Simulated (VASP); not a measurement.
# C in VASP: a series of runs

C is run at these levels: PBE+D3(BJ); tasks: single point.

All numbers are computed with VASP 6.6.1; they aren't measurements. Logs are shortened: lines on timing, memory, paths and dates and some standing lists are left out, and cuts for length are marked.

## (1) The cell of the first run

The cell holds a slab with vacuum, 2 atoms: a = 2.346 Å, b = 2.346 Å, c = 28.000 Å, α = 90.00°, β = 90.00°, γ = 120.00°.

## (2) Single point, PBE+D3(BJ)

File INCAR:

```
SYSTEM = C
PREC = Accurate
ENCUT = 520
EDIFF = 1E-6
ISMEAR = 0
SIGMA = 0.1
LREAL = .False.
LASPH = .True.
NELM = 120
ALGO = Normal
ISIF = 2
LWAVE = .False.
LCHARG = .False.
LDIPOL = .True.
IDIPOL = 3
DIPOL = 0.5 0.5 0.500
GGA = PE
IVDW = 12
NBANDS = 11
GGA_COMPAT = .False.
NELMDL = -8
```

File KPOINTS:

```
Automatic mesh
0
Gamma
  21 21 1
  0 0 0
```

File POSCAR:

```
C
1.0
    2.3460000000      0.0000000000      0.0000000000
   -1.1730000000      2.0316955973      0.0000000000
    0.0000000000      0.0000000000     28.0000000000
C
2
Direct
    0.3333333333      0.6666666667      0.5153035714
    0.6666666667      0.3333333333      0.4846964286
```

Potentials or basis: VASP PAW PBE potentials, release 64 (C).

Run with:

```bash
$ cat potpaw_PBE.64/C/POTCAR > POTCAR
$ mpirun -np 1 vasp_std > vasp.out
```

OUTCAR:

```text
SYSTEM = C
   PREC = Accurate
   ENCUT = 520
   EDIFF = 1E-6
   ISMEAR = 0
   LREAL = .False.
   LASPH = .True.
   NELM = 120
   ISIF = 2
   GGA = PE
   IVDW = 12
   NELMDL = -8
 IVDW          = 12

 ion  position               nearest neighbor table
   1  0.333  0.667  0.515-   2 1.60   2 1.60   2 1.60
   2  0.667  0.333  0.485-   1 1.60   1 1.60   1 1.60

  LATTYP: Found a hexagonal cell.
 ALAT       =     2.3460000000
 C/A-ratio  =    11.9352088662

  Lattice vectors:

 A1 = (   2.3460000000,   0.0000000000,   0.0000000000)
 A2 = (  -1.1730000000,   2.0316955973,   0.0000000000)
 A3 = (   0.0000000000,   0.0000000000,  28.0000000000)

Analysis of symmetry for initial positions (statically):
=====================================================================
 Subroutine PRICEL returns:
 Original cell was already a primitive cell.

 Routine SETGRP: Setting up the symmetry group for a
 hexagonal supercell.

 Subroutine GETGRP returns: Found 12 space group operations
 (whereof 12 operations were pure point group operations)
 out of a pool of 24 trial point group operations.

The static configuration has the point symmetry D_3d.

Analysis of symmetry for dynamics (positions and initial velocities):
=====================================================================
 Subroutine PRICEL returns:
 Original cell was already a primitive cell.

 Routine SETGRP: Setting up the symmetry group for a
 hexagonal supercell.

 Subroutine GETGRP returns: Found 12 space group operations
 (whereof 12 operations were pure point group operations)
 out of a pool of 24 trial point group operations.

The dynamic configuration has the point symmetry D_3d.

 Subroutine INISYM returns: Found 12 space group operations
 (whereof 12 operations are pure point group operations),
 and found     1 'primitive' translations

----------------------------------------------------------------------------------------

                                     Primitive cell

  volume of cell :     133.4580

  direct lattice vectors                    reciprocal lattice vectors
     2.346000000  0.000000000  0.000000000     0.426257460  0.246099859  0.000000000
    -1.173000000  2.031695597  0.000000000     0.000000000  0.492199718  0.000000000
     0.000000000  0.000000000 28.000000000     0.000000000  0.000000000  0.035714286

  length of vectors
     2.346000000  2.346000000 28.000000000     0.492199718  0.492199718  0.035714286

[... 93 lines left out ...]
   EMIN   =  10.00;   EMAX   =-10.00  energy-range for DOS
   EFERMI =   0.00;   METHOD = LEGACY
   ISMEAR =     0;   SIGMA  =   0.10  broadening in eV -4-tet -1-fermi 0-gaus
   EFERMI_NEDOS =   21; number of points for ismear=-14 and -15
   IALGO  =     38    algorithm
   IMIX   =      4    mixing-type and parameters
     AMIX     =   0.40;   BMIX     =  1.00
     AMIX_MAG =   1.60;   BMIX_MAG =  1.00
  volume/ion in A,a.u.               =      66.73       450.31
  Fermi-wavevector in a.u.,A,eV,Ry     =   0.640703  1.210753  5.585192  0.410500
  Thomas-Fermi vector in A             =   1.706798
   LORBIT       =      0    0 simple, 1 ext, 2 COOP (PROOUT), +10 PAW based schemes
   GGA     = PE    functional components
   LHFCALC =     F    Hartree Fock is set to
   AEXX    =    0.0000 exact exchange contribution
   IVDW    =    12    specifies the selected vdW correction
   LEPSILON=     F    determine dielectric tensor
   LRPA    =     F    only Hartree local field effects (RPA)
 non-spin polarized calculation
 Gauss-broadening in eV      SIGMA  =   0.10
  energy-cutoff  :      520.00
  volume of cell :      133.46
 maximum number of plane-waves:      3699
 NGX is ok and might be reduce to    18

 number of electron       8.0000000 magnetization

 dipolmoment           0.000000      0.000000     -0.000000 electrons x Angstroem

 Free energy of the ion-electron system (eV)
  ---------------------------------------------------
  ext. energy  EPLUGINS =         0.00000000
  ---------------------------------------------------
  free energy    TOTEN  =       -12.52726088 eV

  energy without entropy =      -12.51777707  energy(sigma->0) =      -12.52251898

 E-fermi :  -4.4524     XC(G=0):  -1.8591

 val. band max:       -4.4572549779   @ k =   0.4286   0.0476   0.0000
 cond. band min:      -4.4476050547   @ k =   0.3333   0.2857   0.0000
 fundamental gap:      0.0096499231
 Fermi energy:        -4.4523619984

 k-point     1 :       0.0000    0.0000    0.0000
  band No.  band energies     occupation
      1     -23.0975      2.00000
      2     -12.1707      2.00000
      3      -5.1558      2.00000
      4      -2.2708      0.00000
      5      -2.2708      0.00000
      6       0.7933      0.00000
      7       1.1155      0.00000
      8       1.4370      0.00000
      9       1.6802      0.00000
     10       2.3277      0.00000
     11       2.6917      0.00000
[... 309 lines left out ...]
 k-point    24 :       0.1905    0.0952    0.0000
  band No.  band energies     occupation
      1     -21.3028      2.00000
      2     -10.4361      2.00000
      3      -7.7260      2.00000
      4      -5.3493      2.00000
      5      -3.8782      0.00000
      6       2.9977      0.00000
      7       3.0695      0.00000
      8       3.6341      0.00000
      9       3.9592      0.00000
     10       3.9876      0.00000
     11       4.6804      0.00000

 [... further k-points ...]

------------------------ aborting loop because EDIFF is reached ----------------------------------------

 vacuum level on the upper side and lower side of the slab       (xc-potential included)        -0.009        -0.009

 Edisp (eV)   -0.17115

 E8    (eV) :    -0.0534

  FORCE on cell =-STRESS in cart. coord.  units (eV):
  Direction    XX          YY          ZZ          XY          YZ          ZX
  --------------------------------------------------------------------------------------
  -------------------------------------------------------------------------------------
  Total       3.46848     3.46848    -7.18571    -0.00000     0.00000    -0.00000
  in kB      41.63950    41.63950   -86.26514    -0.00000     0.00000    -0.00000
  external pressure =       -1.00 kB  Pullay stress =        0.00 kB

 VOLUME and BASIS-vectors are now :
 -----------------------------------------------------------------------------
  energy-cutoff  :      520.00
  volume of cell :      133.46
      direct lattice vectors                 reciprocal lattice vectors
     2.346000000  0.000000000  0.000000000     0.426257460  0.246099859  0.000000000
    -1.173000000  2.031695597  0.000000000     0.000000000  0.492199718  0.000000000
     0.000000000  0.000000000 28.000000000     0.000000000  0.000000000  0.035714286

 POSITION                                       TOTAL-FORCE (eV/Angst)
 -----------------------------------------------------------------------------------
     -0.00000      1.35446     14.42850        -0.000000      0.000000     -8.370266
      1.17300      0.67723     13.57150         0.000000      0.000000      8.370266
 -----------------------------------------------------------------------------------
    total drift:                                0.000000     -0.000000     -0.000000

  FREE ENERGIE OF THE ION-ELECTRON SYSTEM (eV)
  ---------------------------------------------------
  free  energy   TOTEN  =       -12.6984081439 eV

  energy  without entropy=      -12.6889243350  energy(sigma->0) =      -12.69366624

 vacuum level on the upper side and lower side of the slab         1.300         1.300
```

OSZICAR:

```text
N       E                     dE             d eps       ncg     rms          rms(c)
DAV:   1     0.559665936283E+02    0.55967E+02   -0.31635E+03  1064   0.523E+02
DAV:   2    -0.840467081804E+01   -0.64371E+02   -0.52417E+02  1748   0.974E+01
DAV:   3    -0.129544207857E+02   -0.45497E+01   -0.45002E+01  1606   0.368E+01
[... 15 lines left out ...]
DAV:  19    -0.125272397973E+02   -0.17836E-04   -0.20944E-06  1547   0.350E-03    0.679E-04
DAV:  20    -0.125272558598E+02   -0.16063E-04   -0.22764E-06  1357   0.188E-03    0.344E-04
DAV:  21    -0.125272589641E+02   -0.31043E-05   -0.56754E-08  1414   0.833E-04    0.319E-04
DAV:  22    -0.125272604450E+02   -0.14809E-05   -0.32387E-08  1342   0.530E-04    0.966E-05
DAV:  23    -0.125272608830E+02   -0.43800E-06   -0.43931E-09  1202   0.176E-04
   1 F= -.12698408E+02 E0= -.12693666E+02  d E =-.948381E-02
```

stdout:

```text
POSCAR found type information on POSCAR C
 POSCAR found :  1 types and       2 ions
 scaLAPACK will be used
 LDA part: xc-table for (Slater+PW92), standard interpolation
 POSCAR, INCAR and KPOINTS ok, starting setup
 FFT: planning ... GRIDC
 FFT: planning ... GRID_SOFT
 FFT: planning ... GRID
 WAVECAR not read
 entering main loop
```

Run time: 2.9 min. Hardware: 1 thread of Intel Xeon (Emerald Rapids), shared host; peak memory 0.27 GiB.

Results:

| Quantity | Value |
| --- | --- |
| Free energy | -12.6984 eV |
| Largest force | 8.370 eV/Å |
| Band gap on the k mesh | zero (bands 4 and 5 overlap by 2.59 eV) |
| Dispersion energy per atom | -0.086 eV |

Forces on the atoms (eV/Å):
```
C    0.000  0.000 -8.370
C    0.000  0.000  8.370
```

Levels at points of the mesh, in eV from the Fermi level:
| k point | band 1 | band 2 | band 3 | band 4 | band 5 | band 6 | band 7 | band 8 |
| --- | --- | --- | --- | --- | --- | --- | --- | --- |
| (0.00, 0.00, 0.00) | -18.65 | -7.72 | -0.70 | 2.18 | 2.18 | 5.25 | 5.57 | 5.89 |

[end of part 1 of 2]

The gap in the log of VASP goes by the Fermi energy; the results here count the filled bands.